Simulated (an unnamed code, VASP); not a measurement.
**Two plane-wave programs on Li3Hf3Pb**

```
Li Hf Pb
1.0
     5.07935    0.00000    0.00000
    -2.53968    4.39885    0.00000
     0.00000    0.00000    6.10128
Li Hf Pb
3 3 1
Direct
  0.50000 0.00000 0.89249
  0.00000 0.50000 0.89249
  0.50000 0.50000 0.89249
  0.33333 0.66667 0.40622
  0.66667 0.33333 0.40622
  0.00000 0.00000 0.60593
  0.00000 0.00000 0.11652
```

Alike in both runs: task relaxation of cell and atoms; functional PBE; k mesh 6 × 6 × 6; occupations gaussian, width 0.1 eV; no spin polarisation.

```csv
,VASP,unnamed code
version,VASP 6.6.1,unnamed code
potentials or method,"VASP PAW PBE potentials, release 64 (Li_sv, Hf_pv, Pb_d)","scalar-relativistic, plane waves, PAW"
plane-wave cutoff (eV),600,420
valence electrons in the cell,53,101
```

```tsv
	VASP	unnamed code	unnamed code less VASP
gap on the k mesh at the Fermi level, each at its own relaxed structure (eV)	none	none	-
relaxed volume (Å³/atom)	19.41	19.48	+0.069
relaxed length of the cell vector where the two differ most in proportion (Å)	5.073	5.080	+0.0069
```

A gap of «none» marks a metal or a gap that the smearing closes. VASP's potentials hold 53 valence electrons a cell and the unnamed code's 101, so a difference there can come from the potentials and not from the codes.

Neither program's run includes spin-orbit coupling. Noted on VASP's run: the cutoff is under 1.25 times that of the potentials, so the pressure is a little rough.

Time and hardware:

- unnamed code: 19 s of wall time on 3 threads of an Intel Xeon 6975P-C (Granite Rapids), started by `dft run input.yaml --threads 3 --pin off --max-ram 7680MiB --backend cpu --events-out ev --progress --plain --runs-dir out`.

Each run was timed once on a host shared with other jobs, which can slow it. The unnamed code's time covers its whole relaxation, of 4 steps. The unnamed code was a development build.
